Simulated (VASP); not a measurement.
# Tb4S (Pm-3m) in VASP: further runs

Tb4S is run at these levels: PBE; tasks: single point, relaxation of cell and atoms.

All numbers are computed with VASP 6.6.1; they aren't measurements. Logs are shortened: lines on timing, memory, paths and dates and some standing lists are left out, and cuts for length are marked.

## Step 1: The cell of the first run

The structure is cubic, space group Pm-3m (No. 221). Conventional cell: a = 4.974 Å, b = 4.974 Å, c = 4.974 Å, α = 90.00°, β = 90.00°, γ = 90.00°. Tb (site symmetry 4/mmm) has 2 S at 2.49 Å within 3.3 Å. Within 4.6 Å of Tb (site symmetry m-3m) lie 12 Tb at 3.52 Å and 8 S at 4.31 Å. Within 3.3 Å of S (site symmetry m-3m) lie 6 Tb at 2.49 Å.

The cell was generated, and may not be a known phase.

## Step 2: Single point, PBE

Input file INCAR:

```
SYSTEM = Tb4S
PREC = Accurate
ENCUT = 500
EDIFF = 1E-6
ISMEAR = 0
SIGMA = 0.1
LREAL = .FALSE.
LASPH = .TRUE.
NELM = 200
ALGO = Normal
ISIF = 2
LWAVE = .FALSE.
LCHARG = .FALSE.
GGA = PE
NBANDS = 29
GGA_COMPAT = .FALSE.
LMAXMIX = 6
```

Input file KPOINTS:

```
Automatic mesh
0
G
  4 4 4
  0 0 0
```

Input file POSCAR:

```
Tb4S
1.0
    4.9740943900      0.0000000000      0.0000000000
    0.0000000000      4.9740943900      0.0000000000
    0.0000000000      0.0000000000      4.9740943900
Tb S
4 1
Direct
    0.5000000000      0.0000000000      0.0000000000
    0.0000000000      0.5000000000      0.0000000000
    0.0000000000      0.0000000000      0.5000000000
    0.5000000000      0.5000000000      0.5000000000
    0.0000000000      0.0000000000      0.0000000000
```

Potentials or basis: VASP PAW PBE potentials, release 64 (Tb_3, S), 4f in core.

On the command line:

```console
> cat potpaw_PBE.64/Tb_3/POTCAR potpaw_PBE.64/S/POTCAR > POTCAR
> mpirun -np 1 vasp_std > vasp.out
```

OUTCAR:

```text
SYSTEM = Tb4S
   PREC = Accurate
   ENCUT = 500
   EDIFF = 1E-6
   ISMEAR = 0
   LREAL = .FALSE.
   LASPH = .TRUE.
   NELM = 200
   ISIF = 2
   GGA = PE

 ion  position               nearest neighbor table
   1  0.500  0.000  0.000-   5 2.49   5 2.49   4 3.52   2 3.52   3 3.52   4 3.52   2 3.52   4 3.52
                             4 3.52   2 3.52   3 3.52   3 3.52   3 3.52   2 3.52
   2  0.000  0.500  0.000-   5 2.49   5 2.49   4 3.52   1 3.52   3 3.52   4 3.52   1 3.52   3 3.52
                             3 3.52   3 3.52   1 3.52   4 3.52   4 3.52   1 3.52
   3  0.000  0.000  0.500-   5 2.49   5 2.49   4 3.52   1 3.52   1 3.52   2 3.52   2 3.52   2 3.52
                             4 3.52   2 3.52   1 3.52   4 3.52   1 3.52   4 3.52
   4  0.500  0.500  0.500-   1 3.52   2 3.52   3 3.52   1 3.52   2 3.52   1 3.52   3 3.52   1 3.52
                             2 3.52   3 3.52   2 3.52   3 3.52
   5  0.000  0.000  0.000-   1 2.49   2 2.49   3 2.49   3 2.49   2 2.49   1 2.49

  LATTYP: Found a simple cubic cell.
 ALAT       =     4.9740943900

  Lattice vectors:

 A1 = (   4.9740943900,   0.0000000000,   0.0000000000)
 A2 = (   0.0000000000,   4.9740943900,   0.0000000000)
 A3 = (   0.0000000000,   0.0000000000,   4.9740943900)

Analysis of symmetry for initial positions (statically):
=====================================================================
 Subroutine PRICEL returns:
 Original cell was already a primitive cell.

 Routine SETGRP: Setting up the symmetry group for a
 simple cubic supercell.

 Subroutine GETGRP returns: Found 48 space group operations
 (whereof 48 operations were pure point group operations)
 out of a pool of 48 trial point group operations.

The static configuration has the point symmetry O_h .

Analysis of symmetry for dynamics (positions and initial velocities):
=====================================================================
 Subroutine PRICEL returns:
 Original cell was already a primitive cell.

 Routine SETGRP: Setting up the symmetry group for a
 simple cubic supercell.

 Subroutine GETGRP returns: Found 48 space group operations
 (whereof 48 operations were pure point group operations)
 out of a pool of 48 trial point group operations.

The dynamic configuration has the point symmetry O_h .

 Subroutine INISYM returns: Found 48 space group operations
 (whereof 48 operations are pure point group operations),
 and found     1 'primitive' translations

----------------------------------------------------------------------------------------

                                     Primitive cell

  volume of cell :     123.0671

  direct lattice vectors                    reciprocal lattice vectors
     4.974094390  0.000000000  0.000000000     0.201041621  0.000000000  0.000000000
     0.000000000  4.974094390  0.000000000     0.000000000  0.201041621  0.000000000
     0.000000000  0.000000000  4.974094390     0.000000000  0.000000000  0.201041621

  length of vectors
     4.974094390  4.974094390  4.974094390     0.201041621  0.201041621  0.201041621

  position of ions in fractional coordinates (direct lattice)
     0.500000000  0.000000000  0.000000000
     0.000000000  0.500000000  0.000000000
     0.000000000  0.000000000  0.500000000
     0.500000000  0.500000000  0.500000000
     0.000000000  0.000000000  0.000000000

  ion indices of the primitive-cell ions
   primitive index   ion index
                 1           1
                 2           2
                 3           3
                 4           4
                 5           5

----------------------------------------------------------------------------------------

 KPOINTS: Automatic mesh

Automatic generation of k-mesh.
 Grid dimensions read from file:
 generate k-points for:    4    4    4

 Generating k-lattice:

  Cartesian coordinates                     Fractional coordinates (reciprocal lattice)
     0.050260405  0.000000000  0.000000000     0.250000000  0.000000000  0.000000000
     0.000000000  0.050260405  0.000000000     0.000000000  0.250000000  0.000000000
     0.000000000  0.000000000  0.050260405     0.000000000  0.000000000  0.250000000

  Length of vectors
     0.050260405  0.050260405  0.050260405

  Shift w.r.t. Gamma in fractional coordinates (k-lattice)
     0.000000000  0.000000000  0.000000000

 Subroutine IBZKPT returns following result:
 ===========================================

 Found     10 irreducible k-points:

 Following reciprocal coordinates:
            Coordinates               Weight
  0.000000  0.000000  0.000000      1.000000
  0.250000  0.000000  0.000000      6.000000
  0.500000  0.000000  0.000000      3.000000
  0.250000  0.250000  0.000000     12.000000
  0.500000  0.250000  0.000000     12.000000
  0.500000  0.500000  0.000000      3.000000
  0.250000  0.250000  0.250000      8.000000
  0.500000  0.250000  0.250000     12.000000
  0.500000  0.500000  0.250000      6.000000
  0.500000  0.500000  0.500000      1.000000
   k-points           NKPTS =     10   k-points in BZ     NKDIM =     10   number of bands    NBANDS=     29
   number of dos      NEDOS =    301   number of ions     NIONS =      5
   total plane-waves  NPLWV =  46656
   dimension x,y,z NGX =    36 NGY =   36 NGZ =   36
   dimension x,y,z NGXF=    72 NGYF=   72 NGZF=   72
   ions per type =               4   1
   NGX,Y,Z   is equivalent  to a cutoff of  12.03, 12.03, 12.03 a.u.
   NGXF,Y,Z  is equivalent  to a cutoff of  24.06, 24.06, 24.06 a.u.
 SYSTEM =  Tb4S
   PREC   = accura    normal or accurate (medium, high low for compatibility)
   ISTART =      0    job   : 0-new  1-cont  2-samecut
   ICHARG =      2    charge: 1-file 2-atom 10-const
   ISPIN  =      1    spin polarized calculation?
   LNONCOLLINEAR =      F non collinear calculations
   LSORBIT =      F    spin-orbit coupling
   LASPH  =      T    aspherical Exc in radial PAW
   ENCUT  =  500.0 eV  36.75 Ry    6.06 a.u.   9.07  9.07  9.07*2*pi/ulx,y,z
   NELM   =    200;   NELMIN=  2; NELMDL= -5     # of ELM steps
   EDIFF  = 0.1E-05   stopping-criterion for ELM
   LREAL  =      F    real-space projection
   EDIFFG = 0.1E-04   stopping-criterion for IOM
   NSW    =      0    number of steps for IOM
   IBRION =     -1    ionic relax: 0-MD 1-quasi-New 2-CG
   NFREE  =      0    steps in history (QN), initial steepest desc. (CG)
   ISIF   =      2    stress and relaxation
   ISYM   =      2    0-nonsym 1-usesym 2-fastsym
   POTIM  = 0.5000    time-step for ionic-motion
   TEBEG  =    0.0;   TEEND  =   0.0 temperature during run
   PSTRESS=    0.0 pullay stress
   NELECT =      42.0000    total number of electrons
   NUPDOWN=      -1.0000    fix difference up-down
   EMIN   =  10.00;   EMAX   =-10.00  energy-range for DOS
   EFERMI =   0.00;   METHOD = LEGACY
   ISMEAR =     0;   SIGMA  =   0.10  broadening in eV -4-tet -1-fermi 0-gaus
   EFERMI_NEDOS =   21; number of points for ismear=-14 and -15
   IALGO  =     38    algorithm
   IMIX   =      4    mixing-type and parameters
     AMIX     =   0.40;   BMIX     =  1.00
     AMIX_MAG =   1.60;   BMIX_MAG =  1.00
  volume/ion in A,a.u.               =      24.61       166.10
  Fermi-wavevector in a.u.,A,eV,Ry     =   1.144047  2.161936 17.807901  1.308844
  Thomas-Fermi vector in A             =   2.280740
   LORBIT       =      0    0 simple, 1 ext, 2 COOP (PROOUT), +10 PAW based schemes
   GGA     = PE    functional components
   LHFCALC =     F    Hartree Fock is set to
   AEXX    =    0.0000 exact exchange contribution
   IVDW    =     0    specifies the selected vdW correction
   LEPSILON=     F    determine dielectric tensor
   LRPA    =     F    only Hartree local field effects (RPA)
 non-spin polarized calculation
 Gauss-broadening in eV      SIGMA  =   0.10
  energy-cutoff  :      500.00
  volume of cell :      123.07
 maximum number of plane-waves:      3136
   NGX = 19   NGY = 19   NGZ = 19

 number of electron      41.9999990 magnetization

 Free energy of the ion-electron system (eV)
  ---------------------------------------------------
  ext. energy  EPLUGINS =         0.00000000
  ---------------------------------------------------
  free energy    TOTEN  =       -24.42760124 eV

  energy without entropy =      -24.38260631  energy(sigma->0) =      -24.40510378

 E-fermi :   4.6230     XC(G=0): -10.5458

 val. band max:        4.6003648709   @ k =   0.5000   0.2500   0.0000
 cond. band min:       4.6237488052   @ k =   0.5000   0.0000   0.0000
 fundamental gap:      0.0233839343
 Fermi energy:         4.6230236060

 k-point     1 :       0.0000    0.0000    0.0000
  band No.  band energies     occupation
      1     -18.0815      2.00000
      2     -18.0815      2.00000
      3     -18.0815      2.00000
      4     -17.6979      2.00000
      5     -17.6979      2.00000
      6     -17.6979      2.00000
[... 21 lines left out ...]
     28       8.8630      0.00000
     29       8.8630      0.00000

 k-point     2 :       0.2500    0.0000    0.0000
  band No.  band energies     occupation
      1     -18.0237      2.00000
      2     -18.0237      2.00000
      3     -18.0133      2.00000
      4     -17.7376      2.00000
      5     -17.7127      2.00000
      6     -17.7127      2.00000
[... 21 lines left out ...]
     28       7.8573      0.00000
     29       7.8573      0.00000

 k-point     3 :       0.5000    0.0000    0.0000
  band No.  band energies     occupation
      1     -17.9399      2.00000
      2     -17.9399      2.00000
      3     -17.9185      2.00000
      4     -17.7728      2.00000
      5     -17.7578      2.00000
      6     -17.7578      2.00000
[... 190 lines left out ...]
      5     -17.4511      2.00000
      6     -17.3999      2.00000
[... 21 lines left out ...]
     28       6.8165      0.00000
     29       8.5714      0.00000

 k-point    10 :       0.5000    0.5000    0.5000
  band No.  band energies     occupation
      1     -18.6735      2.00000
      2     -18.1038      2.00000
      3     -18.1038      2.00000
      4     -18.1038      2.00000
      5     -17.3573      2.00000
      6     -17.3573      2.00000
[... 21 lines left out ...]
     28       6.4050      0.00000
     29       9.8755      0.00000

------------------------ aborting loop because EDIFF is reached ----------------------------------------

  FORCE on cell =-STRESS in cart. coord.  units (eV):
  Direction    XX          YY          ZZ          XY          YZ          ZX
  --------------------------------------------------------------------------------------
  -------------------------------------------------------------------------------------
  Total       13.1780899     13.1780899     13.1780899      0.0000000      0.0000000     -0.0000000
  in kB      171.5619528    171.5619528    171.5619528      0.0000000      0.0000000     -0.0000000
  external PRESSURE =     171.5619528 kB  Pullay stress =       0.0000000 kB

 VOLUME and BASIS-vectors are now :
 -----------------------------------------------------------------------------
  energy-cutoff  :      500.00
  volume of cell :      123.07
      direct lattice vectors                 reciprocal lattice vectors
     4.974094390  0.000000000  0.000000000     0.201041621  0.000000000  0.000000000
     0.000000000  4.974094390  0.000000000     0.000000000  0.201041621  0.000000000
     0.000000000  0.000000000  4.974094390     0.000000000  0.000000000  0.201041621

 POSITION                                       TOTAL-FORCE (eV/Angst)
 -----------------------------------------------------------------------------------
      2.48705      0.00000      0.00000         0.000000      0.000000      0.000000
      0.00000      2.48705      0.00000         0.000000      0.000000      0.000000
      0.00000      0.00000      2.48705         0.000000      0.000000      0.000000
      2.48705      2.48705      2.48705         0.000000      0.000000      0.000000
      0.00000      0.00000      0.00000         0.000000      0.000000      0.000000
 -----------------------------------------------------------------------------------
    total drift:                                0.000000      0.000000     -0.000000

  FREE ENERGIE OF THE ION-ELECTRON SYSTEM (eV)
  ---------------------------------------------------
  free  energy   TOTEN  =       -24.4276012400 eV

  energy  without entropy=      -24.3826063133  energy(sigma->0) =      -24.40510378
```

It took 13 s on 1 thread of Intel Xeon 6975P-C (Granite Rapids), shared host; peak memory 0.21 GiB.

Results:

* Free energy: -24.4276 eV
* Pressure: 17.2 GPa
* Band gap on the k mesh: zero (bands 21 and 22 overlap by 2.88 eV)

Levels at points of the mesh, in eV from the Fermi level:
```tsv
k point	band 16	band 17	band 18	band 19	band 20	band 21	band 22	band 23	band 24	band 25
(0.00, 0.00, 0.00)	-3.04	-3.04	-1.95	-1.95	-1.61	-1.61	-1.61	1.57	1.57	1.57
(0.50, 0.00, 0.00)	-3.56	-2.50	-1.92	-0.82	-0.75	0.00	0.00	0.09	1.58	1.58
(0.50, 0.50, 0.00)	-3.96	-1.44	-0.52	-0.52	-0.51	0.00	0.00	0.54	0.66	1.47
(0.50, 0.50, 0.50)	-6.40	-2.14	-0.74	-0.74	-0.74	1.27	1.27	1.27	1.74	1.74
```

Caveat: the cell stands under pressure; spin-orbit coupling is left out, which moves the levels of the heavy elements; the 4f electrons are frozen in the core, so they carry no moment and show no levels; the run has no spin polarisation. With open d or f shells a metallic result of PBE can be an artefact of self-interaction; +U or a hybrid may open a gap.

## Step 3: Single point, PBE

This run uses another cell than the first one, of 29.90 Å³/atom.

Input file INCAR:

```
  ALGO = Normal
  EDIFF = 1E-6
  ENCUT = 500
  GGA = PE
  GGA_COMPAT = False
  ISIF = 2
  ISMEAR = 0
  LASPH = True
  LCHARG = False
  LMAXMIX = 6
  LREAL = False
  LWAVE = False
  NBANDS = 29
  NELM = 200
  PREC = Accurate
  SIGMA = 0.1
```

Input file KPOINTS:

```
k-points
0
Gamma
  4 4 4
```

Edit POSCAR of step 2 so:

```diff
@@ -2,5 +2,5 @@
 1.0
-    4.9740943900      0.0000000000      0.0000000000
-    0.0000000000      4.9740943900      0.0000000000
-    0.0000000000      0.0000000000      4.9740943900
+    5.3075972806      0.0000000000      0.0000000000
+    0.0000000000      5.3075972806      0.0000000000
+    0.0000000000      0.0000000000      5.3075972806
 Tb S
```

Potentials or basis: VASP PAW PBE potentials, release 64 (Tb_3, S), 4f in core.

On the command line:

```console
> cat potpaw_PBE.64/Tb_3/POTCAR potpaw_PBE.64/S/POTCAR > POTCAR
> mpirun -np 1 vasp_std > vasp.out
```

Wall time 18 s (1 thread of Intel Xeon 6975P-C (Granite Rapids), shared host); peak memory 0.25 GiB.

Results (log left out):

| Property | Result |
| --- | --- |
| Free energy | -25.6922 eV |
| Pressure | 0.6 GPa |
| Band gap on the k mesh | zero (bands 21 and 22 overlap by 1.73 eV) |

Levels at points of the mesh, in eV from the Fermi level:
```tsv
k point	band 19	band 20	band 21	band 22	band 23	band 24
(0.00, 0.00, 0.00)	-1.52	-1.11	-1.11	-1.11	1.46	1.46
(0.50, 0.00, 0.00)	-0.54	-0.42	0.00	0.00	0.25	1.30
(0.50, 0.50, 0.00)	-0.70	-0.56	0.04	0.04	0.45	0.68
(0.50, 0.50, 0.50)	-0.63	-0.63	0.62	0.62	0.62	1.58
```

Caveat: spin-orbit coupling is left out, which moves the levels of the heavy elements; the 4f electrons are frozen in the core, so they carry no moment and show no levels; the run has no spin polarisation.

## Step 4: Relaxation of cell and atoms, PBE

Input file INCAR:

```
SYSTEM = Tb4S
  ALGO = Normal
  EDIFF = 1E-7
  EDIFFG = -0.04
  ENCUT = 500
  GGA = PE
  GGA_COMPAT = .FALSE.
  IBRION = 2
  ISIF = 3
  ISMEAR = 0
  LASPH = .TRUE.
  LCHARG = .FALSE.
  LMAXMIX = 6
  LREAL = .FALSE.
  LWAVE = .FALSE.
  NELM = 200
  NELMIN = 4
  NSW = 90
  PREC = Accurate
  SIGMA = 0.1
```

Input file KPOINTS:

```
k-points
0
G
  4 4 4
  0 0 0
```

Edit POSCAR of step 3 so:

```diff
@@ -2,5 +2,5 @@
 1.0
-    5.3075972806      0.0000000000      0.0000000000
-    0.0000000000      5.3075972806      0.0000000000
-    0.0000000000      0.0000000000      5.3075972806
+    4.9740943900      0.0000000000      0.0000000000
+    0.0000000000      4.9740943900      0.0000000000
+    0.0000000000      0.0000000000      4.9740943900
 Tb S
```

On the command line:

```console
> cat potpaw_PBE.64/Tb_3/POTCAR potpaw_PBE.64/S/POTCAR > POTCAR
> mpirun -np 1 vasp_std > vasp.out
```

It took 36 s on 1 thread of Intel Xeon 6975P-C (Granite Rapids), shared host; peak memory 0.22 GiB.

Results (log left out):

```
Free energy                           : -25.6917 eV
Relaxed volume                        : 30.26 Å³/atom
Relaxed cell                          : a = 5.329 Å, b = 5.329 Å, c = 5.329 Å, α = 90.00°, β = 90.00°, γ = 90.00°
Space group after relaxing (to 0.1 Å) : Pm-3m (No. 221)
Energy gained by relaxing             : 252.8 meV/atom
Ionic steps                           : 3
Pressure after relaxing               : -0.1 GPa
Band gap on the k mesh                : zero (bands 21 and 22 overlap by 1.67 eV)
```

Step by step:
```csv
step,energy change (eV),largest force (eV/Å),pressure (GPa),volume (Å³)
1,0.0000,0.0000,17.16,123.07
2,-0.6999,0.0000,-6.31,176.24
3,-1.2641,0.0000,-0.09,151.31
```

Final structure:
```
CELL_PARAMETERS angstrom
5.32871 0.00000 0.00000
0.00000 5.32871 0.00000
0.00000 0.00000 5.32871
ATOMIC_POSITIONS crystal
Tb 0.50000 0.00000 0.00000
Tb 0.00000 0.50000 0.00000
Tb 0.00000 0.00000 0.50000
Tb 0.50000 0.50000 0.50000
S 0.00000 0.00000 0.00000
```

Levels at points of the mesh, in eV from the Fermi level:
```tsv
k point	band 18	band 19	band 20	band 21	band 22	band 23	band 24	band 25
(0.00, 0.00, 0.00)	-1.50	-1.50	-1.08	-1.08	-1.08	1.45	1.45	1.45
(0.50, 0.00, 0.00)	-1.93	-0.52	-0.40	0.00	0.00	0.26	1.29	1.29
(0.50, 0.50, 0.00)	-0.71	-0.71	-0.56	0.05	0.05	0.44	0.68	1.34
(0.50, 0.50, 0.50)	-0.62	-0.62	-0.62	0.59	0.59	0.59	1.57	1.57
```

Caveat: the volume moved by over 15 % at a fixed basis, so the end points are rough; spin-orbit coupling is left out, which moves the levels of the heavy elements; the 4f electrons are frozen in the core, so they carry no moment and show no levels; the run has no spin polarisation.

## Step 5: Single point, PBE

This run uses another cell than the first one, of 30.02 Å³/atom.

Input file INCAR:

```
  PREC = Accurate
  ENCUT = 500
  EDIFF = 1E-6
  ISMEAR = 0
  SIGMA = 0.1
  LREAL = F
  LASPH = T
  NELM = 200
  ALGO = Normal
  ISIF = 2
  LWAVE = F
  LCHARG = F
  GGA = PE
  NBANDS = 29
  GGA_COMPAT = F
  LMAXMIX = 6
```

Input file KPOINTS:

```
Automatic mesh
0
Gamma
  8 8 8
```

Edit POSCAR of step 4 so:

```diff
@@ -2,5 +2,5 @@
 1.0
-    4.9740943900      0.0000000000      0.0000000000
-    0.0000000000      4.9740943900      0.0000000000
-    0.0000000000      0.0000000000      4.9740943900
+    5.3144668828      0.0000000000      0.0000000000
+    0.0000000000      5.3144668828      0.0000000000
+    0.0000000000      0.0000000000      5.3144668828
 Tb S
```

On the command line:

```console
> cat potpaw_PBE.64/Tb_3/POTCAR potpaw_PBE.64/S/POTCAR > POTCAR
> mpirun -np 1 vasp_std > vasp.out
```

It took 48 s on 1 thread of Intel Xeon 6975P-C (Granite Rapids), shared host; peak memory 0.31 GiB.

It converged, with:

```yaml
Free_energy: -25.7033 eV
Pressure: 0.3 GPa
Band_gap_on_the_k_mesh: zero (bands 21 and 22 overlap by 1.72 eV)
```

Levels at points of the mesh, in eV from the Fermi level:
| k point | band 18 | band 19 | band 20 | band 21 | band 22 | band 23 | band 24 | band 25 |
| --- | --- | --- | --- | --- | --- | --- | --- | --- |
| (0.00, 0.00, 0.00) | -1.47 | -1.47 | -1.06 | -1.06 | -1.06 | 1.50 | 1.50 | 1.50 |
| (0.50, 0.00, 0.00) | -1.89 | -0.48 | -0.38 | 0.03 | 0.03 | 0.30 | 1.35 | 1.35 |
| (0.50, 0.50, 0.00) | -0.66 | -0.66 | -0.51 | 0.09 | 0.09 | 0.49 | 0.74 | 1.38 |
| (0.50, 0.50, 0.50) | -0.58 | -0.58 | -0.58 | 0.65 | 0.65 | 0.65 | 1.63 | 1.63 |

Caveat: spin-orbit coupling is left out, which moves the levels of the heavy elements; the 4f electrons are frozen in the core, so they carry no moment and show no levels; the run has no spin polarisation. Spin polarisation is off, so any magnetic state and its effect on volume and gap are missing.

(Continued in part 2 of 2.)

The gap in the log of VASP goes by the Fermi energy; the results here count the filled bands.